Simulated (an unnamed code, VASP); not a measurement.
One calculation of CdSiSb2, two programs

The input INCAR:

```
SYSTEM = CdSiSb2
ALGO = Normal ; EDIFF = 1E-6
ENCUT = 520 ; GGA = CA
ISIF = 2 ; ISMEAR = -1
LASPH = .TRUE. ; LCHARG = .FALSE.
LREAL = .FALSE. ; LWAVE = .FALSE.
NBANDS = 21 ; NELM = 100
PREC = Accurate ; SIGMA = 0.02
```

KPOINTS

```
k-points
0
G
  6 6 4
  0 0 0
```

File POSCAR:

```
CdSiSb2
1.0
    4.3462136371      0.0000000000      0.0000000000
    0.0000000000      4.3462136371      0.0000000000
    0.0000000000      0.0000000000      6.4620353500
Cd Sb Si
1 2 1
Direct
    0.0000000000      0.0000000000      0.0000000000
    0.0000000000      0.5000000000      0.2671719489
    0.5000000000      0.0000000000      0.7328280511
    0.5000000000      0.5000000000      0.5000000000
```

Input for the unnamed code:

```yaml
crystal:
  lattice:
    - [4.3462136371, 0.0, 0.0]
    - [0.0, 4.3462136371, 0.0]
    - [0.0, 0.0, 6.46203535]
  atoms:
    - { symbol: Cd, position: [0.0, 0.0, 0.0] }
    - { symbol: Sb, position: [0.0, 0.5, 0.2671719489] }
    - { symbol: Si, position: [0.5, 0.5, 0.5] }
    - { symbol: Sb, position: [0.5, 0.0, 0.7328280511] }
kpoints:
  mp_grid: { grid: [6, 6, 4] }
  band_path:
    path:
      - [0.0, 0.0, 0.0]
      - [0.0, 0.5, 0.0]
      - [0.5, 0.5, 0.0]
      - [0.0, 0.0, 0.5]
      - [0.0, 0.5, 0.5]
      - [0.5, 0.5, 0.5]
      - [0.05, 0.5, 0.5]
    npoints: 1
hamiltonian:
  xc: lda
scf:
  occupations: { method: fermi_dirac, width: 0.02 }
  n_extra_bands: 5
output:
  forces: true
  stress: true
  eigenvalues: true
```

Alike in both runs: task single point; functional LDA; k mesh 6 × 6 × 4; occupations fermi-dirac, width 0.02 eV; no spin polarisation.

|  | VASP | unnamed code |
| --- | --- | --- |
| version | VASP 6.6.1 | unnamed code |
| potentials or method | VASP PAW LDA potentials, release 64 (Cd, Sb, Si) | plane waves, PAW |
| plane-wave cutoff (eV) | 520 | 420 |
| valence electrons in the cell | 26 | 54 |

```tsv
	VASP	unnamed code	unnamed code less VASP
pressure (GPa)	-2.0	-2.3	-0.25
rms of the force components (eV/Å)	0.071	0.063	-0.0080
```

LDA's correlation is that of Perdew and Zunger in VASP and of Perdew and Wang (1992) in the unnamed code. VASP's potentials hold 26 valence electrons a cell and the unnamed code's 54, so a difference there can come from the potentials and not from the codes.

Spin-orbit coupling is off throughout.
